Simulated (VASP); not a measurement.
Tm3F: single point with PBE

Crystal: Tm3F.

```xyz
4
Lattice="5.4802 0.0000 0.0000 0.0000 5.4802 0.0000 0.0000 0.0000 3.3847" Properties=species:S:1:pos:R:3 pbc="T T T"
Tm    2.7401    2.7401    0.0000
Tm    2.7401    0.0000    1.6924
Tm    0.0000    2.7401    1.6924
F     0.0000    0.0000    0.0000
```

The cell was built from a structure type or drawn by symmetry, and may not be a known phase.

```json
{
  "Program": "VASP 6.6.1",
  "Task": "single point",
  "Functional": "PBE",
  "Potentials or basis": "VASP PAW PBE potentials, release 64 (Tm_3, F), 4f in core",
  "Cutoff": "600 eV",
  "k mesh": "8 × 8 × 14",
  "Occupations": "gaussian, width 0.1 eV",
  "Spin": "no spin polarisation"
}
```

```yaml
Pressure: 0.5 GPa
Band_gap_on_the_k_mesh: zero (bands 17 and 18 overlap by 0.95 eV)
```

Stress tensor (GPa, compression positive):
```
0.39 0.00 0.00
0.00 0.39 0.00
0.00 0.00 0.58
```

Levels at points of the mesh, in eV from the Fermi level:
```tsv
k point	band 15	band 16	band 17	band 18	band 19	band 20
(0.00, 0.00, 0.00)	-2.27	-1.83	-1.29	0.44	1.72	1.72
(0.50, 0.00, 0.00)	-2.56	-1.40	-0.18	0.32	0.43	1.27
(0.50, 0.50, 0.00)	-1.78	-1.78	-0.04	0.11	0.11	1.09
(0.00, 0.00, 0.50)	-0.73	0.28	0.28	0.41	0.41	0.65
(0.50, 0.00, 0.50)	-1.53	-0.44	-0.26	0.36	0.43	0.85
(0.50, 0.50, 0.50)	-2.07	-2.07	-0.74	-0.52	1.87	2.01
```

It took 2.7 min on 1 thread of Intel(R) Xeon(R) 6975P-C (Granite Rapids), on a shared host, peak memory 0.46 GiB.

Caveat: spin-orbit coupling is left out, which moves the levels of the heavy elements; the 4f electrons are frozen in the core, so they carry no moment and show no levels; the run has no spin polarisation. Spin polarisation is off, so any magnetic state and its effect on volume and gap are missing.
